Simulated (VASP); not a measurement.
# Hg in VASP: a series of runs, part 2 of 2

VASP 6.6.1.

## Step 3: Relaxation of cell and atoms, PBE

INCAR reads:

```
SYSTEM = Hg
ALGO = Normal ; EDIFF = 1E-7
EDIFFG = -0.01 ; ENCUT = 500
GGA = PE ; GGA_COMPAT = .FALSE.
IBRION = 2 ; ISIF = 3
ISMEAR = 0 ; LASPH = .TRUE.
LCHARG = .FALSE. ; LREAL = .FALSE.
LWAVE = .FALSE. ; NELM = 120
NELMIN = 4 ; NSW = 100
PREC = Accurate ; SIGMA = 0.1
```

KPOINTS reads:

```
k-points
0
G
  20 20 20
  0 0 0
```

POSCAR reads:

```
Hg
1.0
   -1.8501733420      1.9836498946      2.1137934700
    1.8501733420     -1.9836498946      2.1137934700
    1.8501733420      1.9836498946     -2.1137934700
Hg
1
Direct
    0.0000000000      0.0000000000      0.0000000000
```

Potentials or basis: VASP PAW PBE potentials, release 64 (Hg).

Run with:

```
cat potpaw_PBE.64/Hg/POTCAR > POTCAR
mpirun -np 1 vasp_std > vasp.out
```

OUTCAR:

```text
SYSTEM = Hg
   EDIFF = 1E-7
   EDIFFG = -0.01
   ENCUT = 500
   GGA = PE
   IBRION = 2
   ISIF = 3
   ISMEAR = 0
   LASPH = .TRUE.
   LREAL = .FALSE.
   NELM = 120
   NELMIN = 4
   NSW = 100
   PREC = Accurate

 ion  position               nearest neighbor table
   1  0.000  0.000  0.000-

  LATTYP: Found a body centered orthorhombic cell.
 ALAT       =     3.7003466840
 B/A-ratio  =     1.0721427282
 C/A-ratio  =     1.1424840160

  Lattice vectors:

 A1 = (  -1.8501733420,   1.9836498946,   2.1137934700)
 A2 = (   1.8501733420,  -1.9836498946,   2.1137934700)
 A3 = (   1.8501733420,   1.9836498946,  -2.1137934700)

Analysis of symmetry for initial positions (statically):
=====================================================================
 Subroutine PRICEL returns:
 Original cell was already a primitive cell.

 Routine SETGRP: Setting up the symmetry group for a
 body centered orthorhombic supercell.

 Subroutine GETGRP returns: Found  8 space group operations
 (whereof  8 operations were pure point group operations)
 out of a pool of  8 trial point group operations.

The static configuration has the point symmetry D_2h.

Analysis of symmetry for dynamics (positions and initial velocities):
=====================================================================
 Subroutine PRICEL returns:
 Original cell was already a primitive cell.

 Routine SETGRP: Setting up the symmetry group for a
 body centered orthorhombic supercell.

 Subroutine GETGRP returns: Found  8 space group operations
 (whereof  8 operations were pure point group operations)
 out of a pool of  8 trial point group operations.

The dynamic configuration has the point symmetry D_2h.
[... 144 lines left out ...]
  ---------------------------------------------------
  free energy    TOTEN  =        -0.17918698 eV

  energy without entropy =       -0.17839507  energy(sigma->0) =       -0.17879103

------------------------ aborting loop because EDIFF is reached ----------------------------------------

  FORCE on cell =-STRESS in cart. coord.  units (eV):
  Direction    XX          YY          ZZ          XY          YZ          ZX
  --------------------------------------------------------------------------------------
  -------------------------------------------------------------------------------------
  Total       -0.0354788     -0.0740242     -0.0790961      0.0000000      0.0000000      0.0000000
  in kB       -1.8318084     -3.8219457     -4.0838124      0.0000000      0.0000000      0.0000000
  external PRESSURE =      -3.2458555 kB  Pullay stress =       0.0000000 kB
[... 86 lines left out ...]
  FREE ENERGIE OF THE ION-ELECTRON SYSTEM (eV)
  ---------------------------------------------------
  free  energy   TOTEN  =        -0.1809177526 eV

  energy  without entropy=       -0.1801309376  energy(sigma->0) =       -0.18052435

[... ionic steps 4 to 19 ...]

--------------------------------------- Ionic step       20  -------------------------------------------

 number of electron      11.9999998 magnetization

------------------------ aborting loop because EDIFF is reached ----------------------------------------
[... 65 lines left out ...]
--------------------------------------- Ionic step       22  -------------------------------------------

 number of electron      11.9999998 magnetization

 Free energy of the ion-electron system (eV)
  ---------------------------------------------------
  ext. energy  EPLUGINS =         0.00000000
  ---------------------------------------------------
  free energy    TOTEN  =        -0.18268856 eV

  energy without entropy =       -0.18198961  energy(sigma->0) =       -0.18233908

 E-fermi :   1.1911     XC(G=0):  -9.6702

 val. band max:        1.1893756288   @ k =  -0.4500  -0.1500   0.0500
 cond. band min:       1.2314528335   @ k =  -0.4500  -0.4500   0.3000
 fundamental gap:      0.0420772047
 Fermi energy:         1.1910598095

 k-point     1 :       0.0000    0.0000    0.0000
  band No.  band energies     occupation
      1      -6.2157      2.00000
      2      -5.2890      2.00000
      3      -5.2873      2.00000
      4      -5.2863      2.00000
      5      -4.7115      2.00000
      6      -4.7083      2.00000
      7      14.6968      0.00000
      8      14.7033      0.00000
      9      14.7136      0.00000
     10      15.6355      0.00000
[... 287 lines left out ...]
 k-point    24 :      -0.4000    0.0500   -0.0000
  band No.  band energies     occupation
      1      -5.6740      2.00000
      2      -5.5236      2.00000
      3      -4.7763      2.00000
      4      -4.7000      2.00000
      5      -4.4820      2.00000
      6      -2.5640      2.00000
      7       3.4995      0.00000
      8       9.6973      0.00000
      9      10.8052      0.00000
     10      14.2478      0.00000

 [... further k-points ...]

------------------------ aborting loop because EDIFF is reached ----------------------------------------

  FORCE on cell =-STRESS in cart. coord.  units (eV):
  Direction    XX          YY          ZZ          XY          YZ          ZX
  --------------------------------------------------------------------------------------
  -------------------------------------------------------------------------------------
  Total       -0.0002142     -0.0023931      0.0018576     -0.0000000      0.0000000     -0.0000000
  in kB       -0.0116589     -0.1302786      0.1011252     -0.0000000      0.0000000     -0.0000000
  external PRESSURE =      -0.0136041 kB  Pullay stress =       0.0000000 kB
[... 16 lines left out ...]
  FREE ENERGIE OF THE ION-ELECTRON SYSTEM (eV)
  ---------------------------------------------------
  free  energy   TOTEN  =        -0.1826885592 eV

  energy  without entropy=       -0.1819896051  energy(sigma->0) =       -0.18233908

 reached required accuracy - stopping structural energy minimisation
```

Wall time 48 min (1 thread of Intel Xeon Platinum 8488C (Sapphire Rapids), shared host); peak memory 0.59 GiB.

Results:

```
Free energy                           : -0.1827 eV
Relaxed volume                        : 29.43 Å³/atom
Relaxed cell                          : a = 3.369 Å, b = 3.369 Å, c = 3.369 Å, α = 109.41°, β = 109.46°, γ = 109.54°
Space group after relaxing (to 0.1 Å) : Im-3m (No. 229)
Energy gained by relaxing             : 3.5 meV/atom
Ionic steps                           : 22
Pressure after relaxing               : 0.0 GPa
Band gap on the k mesh                : zero (bands 6 and 7 overlap by 2.25 eV)
```

The path:
| step | energy change (eV) | largest force (eV/Å) | pressure (GPa) | volume (Å³) |
| --- | --- | --- | --- | --- |
| 1 | 0.0000 | 0.0000 | -0.32 | 31.03 |
| 2 | -0.0006 | 0.0000 | -0.28 | 30.75 |
| 3 | -0.0017 | 0.0000 | -0.10 | 29.91 |
| 4 | 0.0000 | 0.0000 | 0.55 | 28.29 |
| 5 | -0.0019 | 0.0000 | 0.01 | 29.59 |
| 6 | -0.0019 | 0.0000 | 0.02 | 29.53 |
| 7 | -0.0019 | 0.0000 | 0.03 | 29.49 |
| 8 | -0.0020 | 0.0000 | 0.03 | 29.50 |
| 9 | -0.0021 | 0.0000 | 0.03 | 29.52 |
| 10 | -0.0022 | 0.0000 | 0.05 | 29.56 |
| 11 | -0.0025 | 0.0000 | 0.04 | 29.61 |
| 12 | -0.0022 | 0.0000 | -0.02 | 29.64 |
| 13 | -0.0025 | 0.0000 | -0.04 | 29.64 |
| 14 | -0.0026 | 0.0000 | -0.01 | 29.63 |
| 15 | -0.0028 | 0.0000 | -0.06 | 29.61 |
| 16 | -0.0028 | 0.0000 | 0.04 | 29.54 |
| 17 | -0.0030 | 0.0000 | -0.01 | 29.58 |
| 18 | -0.0032 | 0.0000 | 0.01 | 29.49 |
| 19 | -0.0034 | 0.0000 | 0.04 | 29.40 |
| 20 | -0.0034 | 0.0000 | -0.05 | 29.62 |
| 21 | -0.0034 | 0.0000 | -0.04 | 29.60 |
| 22 | -0.0035 | 0.0000 | 0.00 | 29.43 |

Final structure:
```cif
data_structure
_symmetry_space_group_name_H-M 'P 1'
_symmetry_Int_Tables_number 1
_cell_length_a 3.3688
_cell_length_b 3.3688
_cell_length_c 3.3688
_cell_angle_alpha 109.407
_cell_angle_beta 109.462
_cell_angle_gamma 109.545
_cell_volume 29.43
loop_
_atom_site_label
_atom_site_type_symbol
_atom_site_fract_x
_atom_site_fract_y
_atom_site_fract_z
_atom_site_occupancy
Hg1 Hg 0.00000 0.00000 0.00000 1
```

Caveat: spin-orbit coupling is left out, which moves the levels of the heavy elements.

The gap in the log of VASP goes by the Fermi energy; the results here count the filled bands.